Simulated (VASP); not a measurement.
Input of a VASP 6.6.1 run:

The input INCAR:

```
SYSTEM = Hg4S
  ALGO = Normal
  EDIFF = 1E-6
  ENCUT = 500
  GGA = PE
  GGA_COMPAT = .False.
  ISIF = 2
  ISMEAR = 0
  LASPH = .True.
  LCHARG = .False.
  LREAL = .False.
  LWAVE = .False.
  NBANDS = 35
  NELM = 120
  PREC = Accurate
  SIGMA = 0.1
```

KPOINTS

```
k-points
0
Gamma
  4 4 4
  0 0 0
```

POSCAR

```
Hg4S
1.0
   -3.3730143664      3.3730143664      3.3730143664
    3.3730143664     -3.3730143664      3.3730143664
    3.3730143664      3.3730143664     -3.3730143664
Hg S
4 1
Direct
    0.5000000000      0.5000000000      0.5000000000
    0.5000000000      0.0000000000      0.0000000000
    0.0000000000      0.0000000000      0.5000000000
    0.0000000000      0.5000000000      0.0000000000
    0.0000000000      0.0000000000      0.0000000000
```

Potentials or basis: VASP PAW PBE potentials, release 64 (Hg, S).

Launch:

```console
$ cat potpaw_PBE.64/Hg/POTCAR potpaw_PBE.64/S/POTCAR > POTCAR
$ mpirun -np 1 vasp_std > vasp.out
```

(1) Predict the pressure.

(2) Predict the band gap on the k mesh.

Answers

(1) 0.1 GPa.

(2) zero (bands 27 and 28 overlap by 1.76 eV).

Caveat: spin-orbit coupling is left out, which moves the levels of the heavy elements.

The PBE single point behind this (5 atoms in its input) took 69 s of wall time on one MPI rank of Intel Xeon 8481C. The host was shared with other jobs, which can slow a run.
